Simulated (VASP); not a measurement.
A run of VASP 6.6.1:

The input INCAR:

```
SYSTEM = ZnSe
PREC = Accurate
ENCUT = 500
EDIFF = 1E-6
ISMEAR = -1
SIGMA = 0.1
LREAL = .FALSE.
LASPH = .TRUE.
NELM = 120
ALGO = Normal
ISIF = 2
LWAVE = .FALSE.
LCHARG = .TRUE.
LELF = .TRUE.
LVHAR = .TRUE.
NBANDS = 16
GGA_COMPAT = .FALSE.
```

File KPOINTS:

```
regular mesh
0
G
  7 7 7
  0 0 0
```

File POSCAR:

```
ZnSe
1.0
    4.0075980000      0.0000000000      0.0000000000
    2.0037990000      3.4706816762      0.0000000000
    2.0037990000      1.1568938921      3.2721900647
Zn Se
1 1
Direct
    0.0000000000      0.0000000000      0.0000000000
    0.2500000000      0.2500000000      0.2500000000
```

Potentials or basis: VASP PAW LDA potentials, release 64 (Zn, Se).

Command:

```console
$ cat potpaw_LDA.64/Zn/POTCAR potpaw_LDA.64/Se/POTCAR > POTCAR
$ mpirun -np 1 vasp_std > vasp.out
```

Hardware: 1 thread of Intel Xeon 8481C, with other jobs on the host.

Q: How long does it take, and how much memory?

A: Run time: 16 s on 1 thread of Intel Xeon 8481C, with other jobs on the host, peak memory 0.15 GiB. Counts: scf iterations 12, k points 20.
